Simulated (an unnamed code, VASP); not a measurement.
# TaBiO: VASP beside the unnamed code

INCAR

```
  PREC = Accurate
  ENCUT = 520
  EDIFF = 1E-6
  ISMEAR = 0
  SIGMA = 0.1
  LREAL = False
  LASPH = True
  NELM = 150
  ALGO = Normal
  ISIF = 2
  LWAVE = False
  LCHARG = False
  ISPIN = 2
  MAGMOM = 1 1 0 0 0 0
  LORBIT = 11
  LMAXMIX = 4
  GGA = PE
  NBANDS = 45
```

Contents of KPOINTS:

```
Automatic mesh
0
Gamma
  6 6 2
```

POSCAR

```
TaBiO
1.0
    3.3451209900      0.0000000000      0.0000000000
    0.0000000000      3.3451209900      0.0000000000
    0.0000000000      0.0000000000      8.5025876100
Ta Bi O
2 2 2
Direct
    0.0000000000      0.5000000000      0.6647710200
    0.5000000000      0.0000000000      0.3352289800
    0.5000000000      0.0000000000      0.9026290200
    0.0000000000      0.5000000000      0.0973709800
    0.0000000000      0.5000000000      0.3764100100
    0.5000000000      0.0000000000      0.6235899900
```

Input for the unnamed code:

```yaml
crystal:
  lattice:
    - [3.34512099, 0.0, 0.0]
    - [0.0, 3.34512099, 0.0]
    - [0.0, 0.0, 8.50258761]
  atoms:
    - { symbol: Ta, position: [0.0, 0.5, 0.66477102], spin: 1.0 }
    - { symbol: Ta, position: [0.5, 0.0, 0.33522898], spin: 1.0 }
    - { symbol: Bi, position: [0.5, 0.0, 0.90262902] }
    - { symbol: Bi, position: [0.0, 0.5, 0.09737098] }
    - { symbol: O, position: [0.0, 0.5, 0.37641001] }
    - { symbol: O, position: [0.5, 0.0, 0.62358999] }
basis:
  ecutwfc: 420
kpoints:
  mp_grid: { grid: [6, 6, 2] }
hamiltonian:
  xc: pbe
scf:
  occupations: { method: gaussian, width: 0.1 }
  lower_state_search: "off"
output:
  forces: true
  stress: true
  eigenvalues: true
  populations: true
magnetization:
  spin_polarized: true
```

Change from the starting cell: species swapped into the TaMoN type (P4/nmm, No. 129).

Alike in both runs: task single point; functional PBE; k mesh 6 × 6 × 2; occupations gaussian, width 0.1 eV; collinear spin.

```csv
,VASP,unnamed code
version,VASP 6.6.1,unnamed code
potentials or method,"VASP PAW PBE potentials, release 64 (Ta_pv, Bi_d, O)","scalar-relativistic, plane waves, PAW"
plane-wave cutoff (eV),520,420
valence electrons in the cell,64,68
```

|  | VASP | unnamed code | unnamed code less VASP |
| --- | --- | --- | --- |
| gap on the k mesh at the Fermi level (eV) | none | none | - |
| pressure (GPa) | 13.9 | 13.8 | -0.10 |
| traceless stress, the component that is largest in VASP (GPa) | 14.02 | 14.05 | +0.028 |
| rms of the force components (eV/Å) | 1.585 | 1.586 | +0.0013 |
| net moment per atom (μB) | 0.00 | 0.00 | 0.000 |

Atom by atom the forces differ by 0.003 eV/Å (rms over components). A gap of «none» marks a metal or a gap that the smearing closes. VASP's potentials hold 64 valence electrons a cell and the unnamed code's 68, so a difference there can come from the potentials and not from the codes. The unnamed code's warnings: seeded moment not kept.

The k mesh is coarse, so the values compare programs but aren't converged. Neither program's run includes spin-orbit coupling.

Cost of the runs:

- unnamed code: 22 s of wall time on 1 thread of an Arm Neoverse V1, started by `dft run input.yaml --threads 1 --pin off --max-ram 2560MiB --backend cpu --events-out ev --progress --plain --runs-dir out`.

Each run was timed once on a host shared with other jobs, which can slow it. A run may also have computed things that aren't shown. The unnamed code was a development build.
